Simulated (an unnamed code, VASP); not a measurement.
**BN: VASP beside the unnamed code**

```
B N
1.0
     2.50500    0.00000    0.00000
    -1.25250    2.16939    0.00000
     0.00000    0.00000   28.00000
B N
1 1
Direct
  0.33333 0.66667 0.51530
  0.66667 0.33333 0.48470
```

Alike in both runs: task single point; functional r2SCAN; k mesh 12 × 12 × 1; occupations gaussian, width 0.02 eV; no spin polarisation.

|  | VASP | unnamed code |
| --- | --- | --- |
| version | VASP 6.6.1 | unnamed code |
| potentials or method | VASP PAW PBE potentials, release 64 (B, N), cutoff 580 eV | scalar-relativistic, plane waves, PAW |
| valence electrons in the cell | 8 | 8 |

The unnamed code gave:

```
gap on the k mesh at the Fermi level (eV) : none
rms of the force components (eV/Å)        : 5.545
```

Question: What did VASP give for the same quantities?

Answer: gap on the k mesh at the Fermi level (eV): none; rms of the force components (eV/Å): 5.554.

VASP's potentials were made for PBE, not for r2SCAN. Atom by atom the forces differ by 0.009 eV/Å (rms over components). A gap of «none» marks a metal or a gap that the smearing closes. The functional is the same, so the differences come from potentials, cutoffs and numerics.

How long it took:

|  | VASP | unnamed code |
| --- | --- | --- |
| wall time | not given | 3 s |
| run on | 1 core | 4 threads |
| processor | AMD EPYC 9R45 (Zen 5) | Arm Neoverse V1 |
| launch command | `mpirun -np 1 vasp_std > vasp.out` | `dft run input.yaml --threads 4 --pin off --max-ram 12288MiB --backend cpu --events-out ev --progress --plain --runs-dir out` |

Each time is that of a single run on a host shared with other jobs, which can slow it. A time includes anything else that the run computed. The unnamed code was a development build. These times show the scale of the cost.
